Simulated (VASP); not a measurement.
Wanted: the native input for a VASP 6.6.1 run.

```
Task                   : single point
Functional             : PBE
Potentials or basis    : VASP PAW PBE potentials, release 64 (Pd, Cl)
Cutoff                 : 500 eV
k mesh                 : 3 × 3 × 3
Occupations            : gaussian, width 0.15 eV
Spin                   : no spin polarisation
Dipole correction      : no
Further INCAR settings : ALGO = Normal; EDIFF = 1e-06; NBANDS = 27
```

The structure of PdCl4 lies in POSCAR:

```
PdCl4
1.0
    3.8577670159     -4.9142809084      0.0000000000
    3.8577670159      4.9142809084      0.0000000000
    0.0000000000      0.0000000000      4.1985441513
Pd Cl
1 4
Direct
    0.5000000000      0.5000000000      0.5000000000
    0.2060274162      0.2060274162      0.5000000000
    0.7939725838      0.7939725838      0.5000000000
    0.0000000000      0.5000000000      0.5000000000
    0.5000000000      0.0000000000      0.5000000000
```

The cell was generated, and may not be a known phase.

One way to write it, as run:

INCAR

```
PREC = Accurate
ENCUT = 500
EDIFF = 1E-6
ISMEAR = 0
SIGMA = 0.15
LREAL = F
LASPH = T
NELM = 120
ALGO = Normal
ISIF = 2
LWAVE = F
LCHARG = F
GGA = PE
NBANDS = 27
GGA_COMPAT = F
```

KPOINTS

```
regular mesh
0
Gamma
  3 3 3
```

Potentials or basis: VASP PAW PBE potentials, release 64 (Pd, Cl).

Launch:

```sh
$ cat potpaw_PBE.64/Pd/POTCAR potpaw_PBE.64/Cl/POTCAR > POTCAR
$ mpirun -np 1 vasp_std > vasp.out
```

Results of the run:

```
Pressure               : 0.0 GPa
Largest force          : 0.033 eV/Å
Band gap on the k mesh : zero (bands 19 and 20 overlap by 0.31 eV)
```

Caveat: the k points lie up to 0.50 Å⁻¹ apart.

It took 28 s on 1 thread of Intel Xeon 8481C, on a shared host, peak memory 0.25 GiB.
